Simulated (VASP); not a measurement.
# TiCo2 (Fd-3m) in VASP: further runs

TiCo2 is run at these levels: PBEsol; tasks: relaxation of cell and atoms.

Everything below comes from runs of VASP 6.6.1. Logs are shortened: lines on timing, memory, paths and dates and some standing lists are left out, and cuts for length are marked.

### 1 The cell of the first run

The structure is cubic, space group Fd-3m (No. 227). The conventional cell has a = 6.553 Å, b = 6.553 Å, c = 6.553 Å, α = 90.00°, β = 90.00°, γ = 90.00°. Within 3.6 Å of Ti (site symmetry -43m) lie 12 Co at 2.72 Å and 4 Ti at 2.84 Å. Within 3.1 Å of Co (site symmetry -3m) lie 6 Co at 2.32 Å and 6 Ti at 2.72 Å.

### 2 Relaxation of cell and atoms, PBEsol

The input, INCAR:

```
  ALGO = Fast
  EDIFF = 1E-7
  EDIFFG = -0.001
  ENCUT = 600
  GGA = PS
  IBRION = 2
  ISIF = 3
  ISMEAR = -1
  LASPH = True
  LCHARG = False
  LREAL = False
  LWAVE = False
  NELM = 80
  NSW = 80
  PREC = Accurate
  SIGMA = 0.15
```

The input, KPOINTS:

```
k-points
0
Gamma
  10 10 10
```

The input, POSCAR:

```
TiCo2
1.0
    0.0000000000      3.2763183176      3.2763183176
    3.2763183176      0.0000000000      3.2763183176
    3.2763183176      3.2763183176      0.0000000000
Ti Co
2 4
Direct
    0.5000000000      0.5000000000      0.5000000000
    0.7500000000      0.7500000000      0.7500000000
    0.1250000000      0.1250000000      0.1250000000
    0.6250000000      0.1250000000      0.1250000000
    0.1250000000      0.1250000000      0.6250000000
    0.1250000000      0.6250000000      0.1250000000
```

Potentials or basis: VASP PAW PBE potentials, release 64 (Ti_sv, Co).

Started as:

```
$ cat potpaw_PBE.64/Ti_sv/POTCAR potpaw_PBE.64/Co/POTCAR > POTCAR
$ mpirun -np 1 vasp_std > vasp.out
```

OUTCAR:

```text
EDIFF = 1E-7
   EDIFFG = -0.001
   ENCUT = 600
   GGA = PS
   IBRION = 2
   ISIF = 3
   ISMEAR = -1
   LASPH = True
   LREAL = False
   NELM = 80
   NSW = 80
   PREC = Accurate

 ion  position               nearest neighbor table
   1  0.500  0.500  0.500-   3 2.72   5 2.72   6 2.72   3 2.72   4 2.72   5 2.72   3 2.72   4 2.72
                             6 2.72   4 2.72   5 2.72   6 2.72   2 2.84   2 2.84   2 2.84   2 2.84
   2  0.750  0.750  0.750-   3 2.72   4 2.72   6 2.72   3 2.72   4 2.72   5 2.72   3 2.72   5 2.72
                             6 2.72   4 2.72   5 2.72   6 2.72   1 2.84   1 2.84   1 2.84   1 2.84
   3  0.125  0.125  0.125-   4 2.32   5 2.32   6 2.32   5 2.32   6 2.32   4 2.32   1 2.72   2 2.72
                             1 2.72   2 2.72   1 2.72   2 2.72
   4  0.625  0.125  0.125-   3 2.32   5 2.32   6 2.32   3 2.32   5 2.32   6 2.32   2 2.72   1 2.72
                             2 2.72   1 2.72   1 2.72   2 2.72
   5  0.125  0.125  0.625-   3 2.32   3 2.32   4 2.32   6 2.32   6 2.32   4 2.32   1 2.72   2 2.72
                             1 2.72   2 2.72   1 2.72   2 2.72
   6  0.125  0.625  0.125-   3 2.32   5 2.32   3 2.32   4 2.32   5 2.32   4 2.32   1 2.72   2 2.72
                             1 2.72   2 2.72   1 2.72   2 2.72

  LATTYP: Found a face centered cubic cell.
 ALAT       =     6.5526366352

  Lattice vectors:

 A1 = (   0.0000000000,   3.2763183176,   3.2763183176)
 A2 = (   3.2763183176,   0.0000000000,   3.2763183176)
 A3 = (   3.2763183176,   3.2763183176,   0.0000000000)

Analysis of symmetry for initial positions (statically):
=====================================================================
 Subroutine PRICEL returns:
 Original cell was already a primitive cell.

 Routine SETGRP: Setting up the symmetry group for a
 face centered cubic supercell.

 Subroutine GETGRP returns: Found 48 space group operations
 (whereof 24 operations were pure point group operations)
 out of a pool of 48 trial point group operations.

The static configuration has the point symmetry T_d .
 The point group associated with its full space group is O_h .

Analysis of symmetry for dynamics (positions and initial velocities):
=====================================================================
 Subroutine PRICEL returns:
 Original cell was already a primitive cell.

 Routine SETGRP: Setting up the symmetry group for a
 face centered cubic supercell.

 Subroutine GETGRP returns: Found 48 space group operations
 (whereof 24 operations were pure point group operations)
 out of a pool of 48 trial point group operations.

The dynamic configuration has the point symmetry T_d .
 The point group associated with its full space group is O_h .

 Subroutine INISYM returns: Found 48 space group operations
 (whereof 24 operations are pure point group operations),
[... 119 lines left out ...]
   ISMEAR =    -1;   SIGMA  =   0.15  broadening in eV -4-tet -1-fermi 0-gaus
   EFERMI_NEDOS =   21; number of points for ismear=-14 and -15
   IALGO  =     68    algorithm
   IMIX   =      4    mixing-type and parameters
     AMIX     =   0.40;   BMIX     =  1.00
     AMIX_MAG =   1.60;   BMIX_MAG =  1.00
  volume/ion in A,a.u.               =      11.72        79.11
  Fermi-wavevector in a.u.,A,eV,Ry     =   1.552610  2.934008 32.798192  2.410599
  Thomas-Fermi vector in A             =   2.656961
   LORBIT       =      0    0 simple, 1 ext, 2 COOP (PROOUT), +10 PAW based schemes
   GGA     = PS    functional components
   LHFCALC =     F    Hartree Fock is set to
   AEXX    =    0.0000 exact exchange contribution
   IVDW    =     0    specifies the selected vdW correction
   LEPSILON=     F    determine dielectric tensor
   LRPA    =     F    only Hartree local field effects (RPA)
 conjugate gradient relaxation of ions
 non-spin polarized calculation
 RMM-DIIS sequential band-by-band and
  energy-cutoff  :      600.00
  volume of cell :       70.34
 maximum number of plane-waves:      2397
 NGX is ok and might be reduce to    40

--------------------------------------- Ionic step        1  -------------------------------------------

 number of electron      60.0000011 magnetization

 Free energy of the ion-electron system (eV)
  ---------------------------------------------------
  ext. energy  EPLUGINS =         0.00000000
  ---------------------------------------------------
  free energy    TOTEN  =       -50.02710101 eV

  energy without entropy =      -49.41426092  energy(sigma->0) =      -49.72068096

------------------------ aborting loop EDIFF was not reached (unconverged)  ----------------------------

  FORCE on cell =-STRESS in cart. coord.  units (eV):
  Direction    XX          YY          ZZ          XY          YZ          ZX
  --------------------------------------------------------------------------------------
  -------------------------------------------------------------------------------------
  Total        0.0693318      0.0693318      0.0693318      0.0000000     -0.0000000      0.0000000
  in kB        1.5792651      1.5792651      1.5792651      0.0000000     -0.0000000      0.0000000
  external PRESSURE =       1.5792651 kB  Pullay stress =       0.0000000 kB
[... 107 lines left out ...]
--------------------------------------- Ionic step        4  -------------------------------------------

 number of electron      60.0000011 magnetization

 Free energy of the ion-electron system (eV)
  ---------------------------------------------------
  ext. energy  EPLUGINS =         0.00000000
  ---------------------------------------------------
  free energy    TOTEN  =       -50.02716190 eV

  energy without entropy =      -49.41349336  energy(sigma->0) =      -49.72032763

 E-fermi :  10.5798     XC(G=0): -13.3213

 val. band max:       10.5775593385   @ k =   0.5000   0.4000   0.1000
 cond. band min:      10.5801144663   @ k =   0.2000   0.0000   0.0000
 fundamental gap:      0.0025551279
 Fermi energy:        10.5798169218

 k-point     1 :       0.0000    0.0000    0.0000
  band No.  band energies     occupation
      1     -46.2113      2.00000
      2     -46.1017      2.00000
      3     -22.6298      2.00000
      4     -22.6298      2.00000
      5     -22.6298      2.00000
      6     -22.3993      2.00000
[... 925 lines left out ...]
     35      11.7377      0.00089
     36      12.2504      0.00003

 [... further k-points ...]

------------------------ aborting loop because EDIFF is reached ----------------------------------------

  FORCE on cell =-STRESS in cart. coord.  units (eV):
  Direction    XX          YY          ZZ          XY          YZ          ZX
  --------------------------------------------------------------------------------------
  -------------------------------------------------------------------------------------
  Total        0.0043646      0.0043646      0.0043646      0.0000000      0.0000000      0.0000000
  in kB        0.0993474      0.0993474      0.0993474      0.0000000      0.0000000      0.0000000
  external PRESSURE =       0.0993474 kB  Pullay stress =       0.0000000 kB
[... 21 lines left out ...]
  FREE ENERGIE OF THE ION-ELECTRON SYSTEM (eV)
  ---------------------------------------------------
  free  energy   TOTEN  =       -50.0271618956 eV

  energy  without entropy=      -49.4134933612  energy(sigma->0) =      -49.72032763

 reached required accuracy - stopping structural energy minimisation
```

CONTCAR:

```text
TiCo2
   1.00000000000000
     0.0000000000000000    3.2771006646962806    3.2771006646962806
     3.2771006646962806   -0.0000000000000000    3.2771006646962806
     3.2771006646962806    3.2771006646962806   -0.0000000000000000
  Ti              Co
     2     4
Direct
     0.5000000000000000    0.5000000000000000    0.5000000000000000
     0.7500000000000000    0.7500000000000000    0.7500000000000000
     0.1250000000000000    0.1250000000000000    0.1250000000000000
     0.6250000000000000    0.1250000000000000    0.1250000000000000
     0.1250000000000000    0.1250000000000000    0.6250000000000000
     0.1250000000000000    0.6250000000000000    0.1250000000000000

  0.00000000E+00  0.00000000E+00  0.00000000E+00
  0.00000000E+00  0.00000000E+00  0.00000000E+00
  0.00000000E+00  0.00000000E+00  0.00000000E+00
  0.00000000E+00  0.00000000E+00  0.00000000E+00
  0.00000000E+00  0.00000000E+00  0.00000000E+00
  0.00000000E+00  0.00000000E+00  0.00000000E+00
```

Run time: 23 min. Hardware: 1 thread of Intel Xeon Platinum 8488C (Sapphire Rapids), shared host; peak memory 0.34 GiB.

Results:

```yaml
Free_energy: -50.0272 eV
Relaxed_volume: 11.73 Å³/atom
Relaxed_cell: a = 4.635 Å, b = 4.635 Å, c = 4.635 Å, α = 60.00°, β = 60.00°, γ = 60.00°
Space_group_after_relaxing_to_0.1_Å: Fd-3m (No. 227)
Energy_gained_by_relaxing: 0.0 meV/atom
Ionic_steps: 4
Pressure_after_relaxing: 0.0 GPa
Band_gap_on_the_k_mesh: zero (bands 30 and 31 overlap by 0.83 eV)
```

Final structure:
```cif
data_structure
_symmetry_space_group_name_H-M 'P 1'
_symmetry_Int_Tables_number 1
_cell_length_a 4.6345
_cell_length_b 4.6345
_cell_length_c 4.6345
_cell_angle_alpha 60.000
_cell_angle_beta 60.000
_cell_angle_gamma 60.000
_cell_volume 70.39
loop_
_atom_site_label
_atom_site_type_symbol
_atom_site_fract_x
_atom_site_fract_y
_atom_site_fract_z
_atom_site_occupancy
Ti1 Ti 0.50000 0.50000 0.50000 1
Ti2 Ti 0.75000 0.75000 0.75000 1
Co1 Co 0.12500 0.12500 0.12500 1
Co2 Co 0.62500 0.12500 0.12500 1
Co3 Co 0.12500 0.12500 0.62500 1
Co4 Co 0.12500 0.62500 0.12500 1
```

Caveat: the PAW data sets were made with another functional, which shifts forces and pressure a little; the run has no spin polarisation. Spin polarisation is off, so any magnetic state and its effect on volume and gap are missing.

[end of part 1 of 2]
